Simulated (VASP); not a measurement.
Here is a VASP 6.6.1 calculation.

The input INCAR:

```
SYSTEM = ZnCdTeS4
  ALGO = Normal
  EDIFF = 1E-6
  ENCUT = 500
  GGA = PE
  GGA_COMPAT = .FALSE.
  ISIF = 2
  ISMEAR = 0
  LASPH = .TRUE.
  LCHARG = .FALSE.
  LREAL = .FALSE.
  LWAVE = .FALSE.
  NBANDS = 36
  NELM = 120
  PREC = Accurate
  SIGMA = 0.15
```

File KPOINTS:

```
k-points
0
G
  2 3 2
  0 0 0
```

POSCAR

```
ZnCdTeS4
1.0
    6.4214932078      0.0000000000      0.5819853761
    0.0000000000      3.8692238899      0.0000000000
    0.2894904536      0.0000000000      6.6867543581
Zn Cd Te S
1 1 1 4
Direct
    0.0000000000      0.0000000000      0.0000000000
    0.0000000000      0.0000000000      0.5000000000
    0.5000000000      0.5000000000      0.0000000000
    0.6759923101      0.0000000000      0.2030019328
    0.1379871264      0.5000000000      0.2456722291
    0.8620128736      0.5000000000      0.7543277709
    0.3240076899      0.0000000000      0.7969980672
```

Potentials or basis: VASP PAW PBE potentials, release 64 (Zn, Cd, Te, S).

Run with:

```console
$ cat potpaw_PBE.64/Zn/POTCAR potpaw_PBE.64/Cd/POTCAR potpaw_PBE.64/Te/POTCAR potpaw_PBE.64/S/POTCAR > POTCAR
$ mpirun -np 1 vasp_std > vasp.out
```

**Question.** Estimate the band gap on the k mesh.

**Answer.** 0.75 eV (least direct gap 0.90 eV).

**Question.** Predict the largest force.

**Answer.** 0.063 eV/Å.

**Question.** Predict the pressure.

**Answer.** 0.1 GPa.

Stress tensor (GPa, compression positive):
```
0.06 0.00 0.02
0.00 0.09 0.00
0.02 0.00 0.23
```

Caveat: the k points lie up to 0.54 Å⁻¹ apart; spin-orbit coupling is left out, which moves the levels of the heavy elements. A k mesh can miss the band edges.

Cost: the PBE single point behind this (7 atoms in its input) took 77 s (wall time) on one MPI rank of Intel Xeon 8481C. The host was shared with other jobs, which can slow a run.
